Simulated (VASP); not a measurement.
# WS2 (P6_3/mmc) in VASP: further runs

WS2 is run at these levels: LDA; tasks: single point.

Everything below comes from runs of VASP 6.6.1. Logs are shortened: lines on timing, memory, paths and dates and some standing lists are left out, and cuts for length are marked.

## Step 1: The cell of the first run

Symmetry: P6_3/mmc, No. 194, hexagonal system. The conventional cell has a = 3.184 Å, b = 3.184 Å, c = 12.978 Å, α = 90.00°, β = 90.00°, γ = 120.00°. Within 3.2 Å of W (site symmetry -6m2) lie 6 S at 2.41 Å and 6 W at 3.18 Å. S (site symmetry 3m) has 3 W at 2.41 Å and 7 S at 3.12 to 3.18 Å within 3.2 Å.

## Step 2: Single point, LDA

INCAR reads:

```
PREC     = Accurate       # precision mode
ENCUT    = 520            # plane-wave cutoff, eV
EDIFF    = 1E-7           # SCF threshold, eV
ISMEAR   = 0              # smearing method
SIGMA    = 0.1            # smearing width, eV
LREAL    = False          # projectors in reciprocal space
LASPH    = True           # aspherical terms in the spheres
NELM     = 100            # most SCF steps
ALGO     = Normal         # electronic algorithm
ISIF     = 2              # what is computed and relaxed
LWAVE    = False          # write WAVECAR
LCHARG   = False          # write CHGCAR
GGA      = CA             # functional
NBANDS   = 35             # bands
```

KPOINTS reads:

```
regular mesh
0
Gamma
  6 6 2
```

POSCAR reads:

```
WS2
1.0
    3.1842228900      0.0000000000      0.0000000000
   -1.5921114500      2.7576179200      0.0000000000
    0.0000000000      0.0000000000     12.9782823600
W S
2 4
Direct
    0.3333333300      0.6666666700      0.2500000000
    0.6666666700      0.3333333300      0.7500000000
    0.3333333300      0.6666666700      0.6298049400
    0.6666666700      0.3333333300      0.1298049400
    0.3333333300      0.6666666700      0.8701950600
    0.6666666700      0.3333333300      0.3701950600
```

Potentials or basis: VASP PAW LDA potentials, release 64 (W_sv, S).

The run is started by

```
> cat potpaw_LDA.64/W_sv/POTCAR potpaw_LDA.64/S/POTCAR > POTCAR
> mpirun -np 1 vasp_std > vasp.out
```

OUTCAR:

```text
PREC = Accurate
   ENCUT = 520
   EDIFF = 1E-7
   ISMEAR = 0
   LREAL = False
   LASPH = True
   NELM = 100
   ISIF = 2
   GGA = CA

 ion  position               nearest neighbor table
   1  0.333  0.667  0.250-   4 2.41   6 2.41   4 2.41   6 2.41   4 2.41   6 2.41
   2  0.667  0.333  0.750-   3 2.41   5 2.41   3 2.41   5 2.41   3 2.41   5 2.41
   3  0.333  0.667  0.630-   2 2.41   2 2.41   2 2.41
   4  0.667  0.333  0.130-   1 2.41   1 2.41   1 2.41
   5  0.333  0.667  0.870-   2 2.41   2 2.41   2 2.41
   6  0.667  0.333  0.370-   1 2.41   1 2.41   1 2.41

  LATTYP: Found a hexagonal cell.
 ALAT       =     3.1842228900
 C/A-ratio  =     4.0758083866

  Lattice vectors:

 A1 = (   3.1842228900,   0.0000000000,   0.0000000000)
 A2 = (  -1.5921114500,   2.7576179200,   0.0000000000)
 A3 = (   0.0000000000,   0.0000000000,  12.9782823600)

Analysis of symmetry for initial positions (statically):
=====================================================================
 Subroutine PRICEL returns:
 Original cell was already a primitive cell.

 Routine SETGRP: Setting up the symmetry group for a
 hexagonal supercell.

 Subroutine GETGRP returns: Found 24 space group operations
 (whereof 12 operations were pure point group operations)
 out of a pool of 24 trial point group operations.

The static configuration has the point symmetry D_3d.
 The point group associated with its full space group is D_6h.

Analysis of symmetry for dynamics (positions and initial velocities):
=====================================================================
 Subroutine PRICEL returns:
 Original cell was already a primitive cell.

 Routine SETGRP: Setting up the symmetry group for a
 hexagonal supercell.

 Subroutine GETGRP returns: Found 24 space group operations
 (whereof 12 operations were pure point group operations)
 out of a pool of 24 trial point group operations.

The dynamic configuration has the point symmetry D_3d.
 The point group associated with its full space group is D_6h.

 Subroutine INISYM returns: Found 24 space group operations
 (whereof 12 operations are pure point group operations),
 and found     1 'primitive' translations

----------------------------------------------------------------------------------------

                                     Primitive cell

  volume of cell :     113.9606

  direct lattice vectors                    reciprocal lattice vectors
     3.184222890  0.000000000  0.000000000     0.314048367  0.181315910  0.000000000
    -1.592111450  2.757617920  0.000000000     0.000000000  0.362631818  0.000000000
     0.000000000  0.000000000 12.978282360     0.000000000  0.000000000  0.077051799

  length of vectors
     3.184222890  3.184222898 12.978282360     0.362631819  0.362631818  0.077051799

  position of ions in fractional coordinates (direct lattice)
     0.333333330  0.666666670  0.250000000
     0.666666670  0.333333330  0.750000000
     0.333333330  0.666666670  0.629804940
     0.666666670  0.333333330  0.129804940
     0.333333330  0.666666670  0.870195060
     0.666666670  0.333333330  0.370195060

  ion indices of the primitive-cell ions
   primitive index   ion index
                 1           1
                 2           2
                 3           3
                 4           4
                 5           5
                 6           6

----------------------------------------------------------------------------------------

 KPOINTS: regular mesh

Automatic generation of k-mesh.
 Grid dimensions read from file:
 generate k-points for:    6    6    2

 Generating k-lattice:

  Cartesian coordinates                     Fractional coordinates (reciprocal lattice)
     0.052341395  0.030219318  0.000000000     0.166666667  0.000000000  0.000000000
     0.000000000  0.060438636  0.000000000     0.000000000  0.166666667  0.000000000
     0.000000000  0.000000000  0.038525899     0.000000000  0.000000000  0.500000000

  Length of vectors
     0.060438636  0.060438636  0.038525899

  Shift w.r.t. Gamma in fractional coordinates (k-lattice)
     0.000000000  0.000000000  0.000000000

 Subroutine IBZKPT returns following result:
 ===========================================

 Found     14 irreducible k-points:

 Following reciprocal coordinates:
            Coordinates               Weight
  0.000000  0.000000  0.000000      1.000000
  0.166667  0.000000  0.000000      6.000000
  0.333333  0.000000  0.000000      6.000000
  0.500000  0.000000  0.000000      3.000000
  0.166667  0.166667  0.000000      6.000000
  0.333333  0.166667  0.000000     12.000000
  0.333333  0.333333  0.000000      2.000000
  0.000000  0.000000  0.500000      1.000000
  0.166667  0.000000  0.500000      6.000000
  0.333333  0.000000  0.500000      6.000000
  0.500000  0.000000  0.500000      3.000000
  0.166667  0.166667  0.500000      6.000000
  0.333333  0.166667  0.500000     12.000000
  0.333333  0.333333  0.500000      2.000000
   k-points           NKPTS =     14   k-points in BZ     NKDIM =     14   number of bands    NBANDS=     35
   number of dos      NEDOS =    301   number of ions     NIONS =      6
   total plane-waves  NPLWV =  56448
   dimension x,y,z NGX =    24 NGY =   24 NGZ =   98
   dimension x,y,z NGXF=    48 NGYF=   48 NGZF=  196
   ions per type =               2   4
   NGX,Y,Z   is equivalent  to a cutoff of  12.53, 12.53, 12.55 a.u.
   NGXF,Y,Z  is equivalent  to a cutoff of  25.06, 25.06, 25.11 a.u.
 SYSTEM =  unknown system
   PREC   = accura    normal or accurate (medium, high low for compatibility)
   ISTART =      0    job   : 0-new  1-cont  2-samecut
   ICHARG =      2    charge: 1-file 2-atom 10-const
   ISPIN  =      1    spin polarized calculation?
   LNONCOLLINEAR =      F non collinear calculations
   LSORBIT =      F    spin-orbit coupling
   LASPH  =      T    aspherical Exc in radial PAW
   ENCUT  =  520.0 eV  38.22 Ry    6.18 a.u.   5.92  5.92 24.13*2*pi/ulx,y,z
   NELM   =    100;   NELMIN=  2; NELMDL= -5     # of ELM steps
   EDIFF  = 0.1E-06   stopping-criterion for ELM
   LREAL  =      F    real-space projection
   EDIFFG = 0.1E-05   stopping-criterion for IOM
   NSW    =      0    number of steps for IOM
   IBRION =     -1    ionic relax: 0-MD 1-quasi-New 2-CG
   NFREE  =      0    steps in history (QN), initial steepest desc. (CG)
   ISIF   =      2    stress and relaxation
   ISYM   =      2    0-nonsym 1-usesym 2-fastsym
   POTIM  = 0.5000    time-step for ionic-motion
   TEBEG  =    0.0;   TEEND  =   0.0 temperature during run
   PSTRESS=    0.0 pullay stress
   NELECT =      52.0000    total number of electrons
   NUPDOWN=      -1.0000    fix difference up-down
   EMIN   =  10.00;   EMAX   =-10.00  energy-range for DOS
   EFERMI =   0.00;   METHOD = LEGACY
   ISMEAR =     0;   SIGMA  =   0.10  broadening in eV -4-tet -1-fermi 0-gaus
   EFERMI_NEDOS =   21; number of points for ismear=-14 and -15
   IALGO  =     38    algorithm
   IMIX   =      4    mixing-type and parameters
     AMIX     =   0.40;   BMIX     =  1.00
     AMIX_MAG =   1.60;   BMIX_MAG =  1.00
  volume/ion in A,a.u.               =      18.99       128.17
  Fermi-wavevector in a.u.,A,eV,Ry     =   1.260350  2.381715 21.612597  1.588481
  Thomas-Fermi vector in A             =   2.393864
   LORBIT       =      0    0 simple, 1 ext, 2 COOP (PROOUT), +10 PAW based schemes
   GGA     = CA    functional components
   LHFCALC =     F    Hartree Fock is set to
   AEXX    =    0.0000 exact exchange contribution
   IVDW    =     0    specifies the selected vdW correction
   LEPSILON=     F    determine dielectric tensor
   LRPA    =     F    only Hartree local field effects (RPA)
 non-spin polarized calculation
 Gauss-broadening in eV      SIGMA  =   0.10
  energy-cutoff  :      520.00
  volume of cell :      113.96
 maximum number of plane-waves:      3088
 NGX is ok and might be reduce to    24

 number of electron      51.9999999 magnetization

 Free energy of the ion-electron system (eV)
  ---------------------------------------------------
  ext. energy  EPLUGINS =         0.00000000
  ---------------------------------------------------
  free energy    TOTEN  =       -52.40346046 eV

  energy without entropy =      -52.40346046  energy(sigma->0) =      -52.40346046

 E-fermi :   7.0362     XC(G=0): -10.8044

 val. band max:        6.3660781288   @ k =   0.0000   0.0000   0.0000
 cond. band min:       7.5214292156   @ k =   0.1667   0.1667   0.0000
 fundamental gap:      1.1553510868
 Fermi energy:         7.0362454538

 k-point     1 :       0.0000    0.0000    0.0000
  band No.  band energies     occupation
      1     -67.7149      2.00000
      2     -67.7149      2.00000
      3     -32.2253      2.00000
      4     -32.2253      2.00000
      5     -32.0625      2.00000
      6     -32.0625      2.00000
[... 27 lines left out ...]
     34       8.9614      0.00000
     35      10.9609      0.00000

 k-point     2 :       0.1667    0.0000    0.0000
  band No.  band energies     occupation
      1     -67.7106      2.00000
      2     -67.7106      2.00000
      3     -32.2097      2.00000
      4     -32.2097      2.00000
      5     -32.1488      2.00000
      6     -32.1488      2.00000
[... 27 lines left out ...]
     34       9.4615      0.00000
     35      12.5191      0.00000

 k-point     3 :       0.3333    0.0000    0.0000
  band No.  band energies     occupation
      1     -67.7020      2.00000
      2     -67.7020      2.00000
      3     -32.3178      2.00000
      4     -32.3178      2.00000
      5     -32.1784      2.00000
      6     -32.1784      2.00000
[... 27 lines left out ...]
     34      10.4207      0.00000
     35      12.2136      0.00000

 k-point     4 :       0.5000    0.0000    0.0000
  band No.  band energies     occupation
      1     -67.6977      2.00000
      2     -67.6977      2.00000
      3     -32.4005      2.00000
      4     -32.4005      2.00000
      5     -32.1627      2.00000
      6     -32.1627      2.00000
[... 27 lines left out ...]
     34      10.6314      0.00000
     35      10.7212      0.00000

 k-point     5 :       0.1667    0.1667    0.0000
  band No.  band energies     occupation
      1     -67.7042      2.00000
      2     -67.7042      2.00000
      3     -32.2601      2.00000
      4     -32.2601      2.00000
      5     -32.1863      2.00000
      6     -32.1863      2.00000
[... 258 lines left out ...]
 k-point    12 :       0.1667    0.1667    0.5000
  band No.  band energies     occupation
      1     -67.7042      2.00000
      2     -67.7042      2.00000
      3     -32.2601      2.00000
      4     -32.2601      2.00000
      5     -32.1863      2.00000
      6     -32.1863      2.00000
[... 27 lines left out ...]
     34      10.4303      0.00000
     35      13.6517      0.00000

 k-point    13 :       0.3333    0.1667    0.5000
  band No.  band energies     occupation
      1     -67.6977      2.00000
      2     -67.6977      2.00000
      3     -32.3583      2.00000
      4     -32.3583      2.00000
      5     -32.1862      2.00000
      6     -32.1862      2.00000
[... 27 lines left out ...]
     34      10.6419      0.00000
     35      12.1636      0.00000

 k-point    14 :       0.3333    0.3333    0.5000
  band No.  band energies     occupation
      1     -67.6956      2.00000
      2     -67.6956      2.00000
      3     -32.3158      2.00000
      4     -32.3158      2.00000
      5     -32.2816      2.00000
      6     -32.2816      2.00000
[... 27 lines left out ...]
     34      11.2064      0.00000
     35      12.6998      0.00000

------------------------ aborting loop because EDIFF is reached ----------------------------------------

  FORCE on cell =-STRESS in cart. coord.  units (eV):
  Direction    XX          YY          ZZ          XY          YZ          ZX
  --------------------------------------------------------------------------------------
  -------------------------------------------------------------------------------------
  Total       -4.2927794     -4.2927794     -2.8756058      0.0000000      0.0000000      0.0000000
  in kB      -60.3523777    -60.3523779    -40.4282704      0.0000001      0.0000000      0.0000000
  external PRESSURE =     -53.7110087 kB  Pullay stress =       0.0000000 kB

 VOLUME and BASIS-vectors are now :
 -----------------------------------------------------------------------------
  energy-cutoff  :      520.00
  volume of cell :      113.96
      direct lattice vectors                 reciprocal lattice vectors
     3.184222890  0.000000000  0.000000000     0.314048367  0.181315910  0.000000000
    -1.592111450  2.757617920  0.000000000     0.000000000  0.362631818  0.000000000
     0.000000000  0.000000000 12.978282360     0.000000000  0.000000000  0.077051799

 POSITION                                       TOTAL-FORCE (eV/Angst)
 -----------------------------------------------------------------------------------
     -0.00000      1.83841      3.24457         0.000000      0.000000      0.000000
      1.59211      0.91921      9.73371        -0.000000     -0.000000      0.000000
     -0.00000      1.83841      8.17379        -0.000000     -0.000000      0.276492
      1.59211      0.91921      1.68465        -0.000000      0.000000      0.276492
     -0.00000      1.83841     11.29364         0.000000     -0.000000     -0.276492
      1.59211      0.91921      4.80450         0.000000      0.000000     -0.276492
 -----------------------------------------------------------------------------------
    total drift:                               -0.000010      0.000006     -0.000000

  FREE ENERGIE OF THE ION-ELECTRON SYSTEM (eV)
  ---------------------------------------------------
  free  energy   TOTEN  =       -52.4034604588 eV

  energy  without entropy=      -52.4034604588  energy(sigma->0) =      -52.40346046
```

Wall time 22 s (1 thread of Intel Xeon 6975P-C (Granite Rapids), shared host); peak memory 0.2 GiB.

Results:

| Property | Result |
| --- | --- |
| Free energy | -52.4035 eV |
| Pressure | -5.4 GPa |
| Largest force | 0.276 eV/Å |
| Band gap on the k mesh | 1.16 eV (least direct gap 1.73 eV) |

Forces in eV/Å, atoms in the order of the input:
```
W    0.000  0.000  0.000
W    0.000  0.000  0.000
S    0.000  0.000  0.276
S    0.000  0.000  0.276
S    0.000  0.000 -0.276
S    0.000  0.000 -0.276
```

Caveat: the cell stands under tension; spin-orbit coupling is left out, which moves the levels of the heavy elements.

## Step 3: Single point, LDA

This run uses another cell than the first one, of 17.16 Å³/atom.

INCAR reads:

```
SYSTEM = WS2
PREC = Accurate ; ENCUT = 520
EDIFF = 1E-6 ; ISMEAR = 0
SIGMA = 0.02 ; LREAL = .False.
LASPH = .True. ; NELM = 100
ALGO = Normal ; ISIF = 2
LWAVE = .False. ; LCHARG = .True.
LELF = .True. ; LVHAR = .True.
NBANDS = 35
```

KPOINTS reads:

```
regular mesh
0
Gamma
  12 12 2
  0 0 0
```

POSCAR reads:

```
WS2
1.0
    3.1267849874      0.0000000028      0.0000000000
   -1.5633924962      2.7078752298      0.0000000000
    0.0000000000      0.0000000000     12.1627004990
W S
2 4
Direct
    0.3333333333      0.6666666667      0.2500000000
    0.6666666667      0.3333333333      0.7500000000
    0.3333333333      0.6666666667      0.6215753874
    0.6666666667      0.3333333333      0.1215753874
    0.3333333333      0.6666666667      0.8784246126
    0.6666666667      0.3333333333      0.3784246126
```

Potentials or basis: VASP PAW LDA potentials, release 64 (W_sv, S).

The run is started by

```
> cat potpaw_LDA.64/W_sv/POTCAR potpaw_LDA.64/S/POTCAR > POTCAR
> mpirun -np 1 vasp_std > vasp.out
```

Run time: 53 s. Hardware: 1 thread of Intel Xeon 6975P-C (Granite Rapids), shared host; peak memory 0.24 GiB.

It converged, with:

| Property | Result |
| --- | --- |
| Free energy | -52.5257 eV |
| Pressure | 0.4 GPa |
| Largest force | 0.049 eV/Å |
| Band gap on the k mesh | 0.85 eV (least direct gap 1.89 eV) |

Forces in eV/Å, atoms in the order of the input:
```
W    0.000  0.000  0.000
W    0.000  0.000  0.000
S    0.000  0.000 -0.049
S    0.000  0.000 -0.049
S    0.000  0.000  0.049
S    0.000  0.000  0.049
```

Levels at points of the mesh, in eV from the valence-band top:
| k point | band 22 | band 23 | band 24 | band 25 | band 26 | band 27 | band 28 | band 29 | band 30 | band 31 |
| --- | --- | --- | --- | --- | --- | --- | --- | --- | --- | --- |
| (0.00, 0.00, 0.00) | -2.24 | -2.24 | -1.45 | -1.40 | 0.00 | 2.32 | 2.32 | 2.33 | 2.33 | 2.40 |
| (0.50, 0.00, 0.00) | -2.81 | -1.97 | -1.78 | -1.73 | -1.59 | 2.33 | 2.38 | 2.56 | 2.94 | 3.06 |
| (0.00, 0.00, 0.50) | -2.27 | -2.27 | -2.27 | -0.33 | -0.33 | 2.31 | 2.31 | 2.31 | 2.31 | 2.52 |
| (0.50, 0.00, 0.50) | -2.96 | -1.85 | -1.85 | -1.67 | -1.67 | 2.35 | 2.35 | 2.78 | 2.78 | 3.39 |

Caveat: spin-orbit coupling is left out, which moves the levels of the heavy elements.
